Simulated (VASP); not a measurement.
Here is a VASP 6.6.1 calculation.

Contents of INCAR:

```
PREC = Accurate ; ENCUT = 600
EDIFF = 1E-6 ; ISMEAR = 0
SIGMA = 0.1 ; LREAL = False
LASPH = True ; NELM = 200
ALGO = Normal ; ISIF = 2
LWAVE = False ; LCHARG = False
GGA = PE ; NBANDS = 32
GGA_COMPAT = False ; LMAXMIX = 6
```

Contents of KPOINTS:

```
regular mesh
0
Gamma
  6 6 2
```

Contents of POSCAR:

```
Tb2N
1.0
    3.6767951061      0.0000000000      0.0000000000
    0.0000000000      3.6767951061      0.0000000000
    0.0000000000      0.0000000000     11.4145757400
Tb N
4 2
Direct
    0.0000000000      0.5000000000      0.1115860894
    0.0000000000      0.5000000000      0.6115860894
    0.5000000000      0.0000000000      0.3884139106
    0.5000000000      0.0000000000      0.8884139106
    0.0000000000      0.0000000000      0.0000000000
    0.5000000000      0.5000000000      0.5000000000
```

Potentials or basis: VASP PAW PBE potentials, release 64 (Tb_3, N), 4f in core.

Launch:

```sh
$ cat potpaw_PBE.64/Tb_3/POTCAR potpaw_PBE.64/N/POTCAR > POTCAR
$ mpirun -np 1 vasp_std > vasp.out
```

(1) Predict the largest force.

(2) Predict the pressure.

## Answers

(1) 0.109 eV/Å.

(2) 0.6 GPa.

Caveat: the run has no spin polarisation.

Cost: the PBE single point behind this (6 atoms in its input) took 1.9 min of wall time on one MPI rank of Intel Xeon 6975P-C (Granite Rapids). The host was shared with other jobs, which can slow a run.
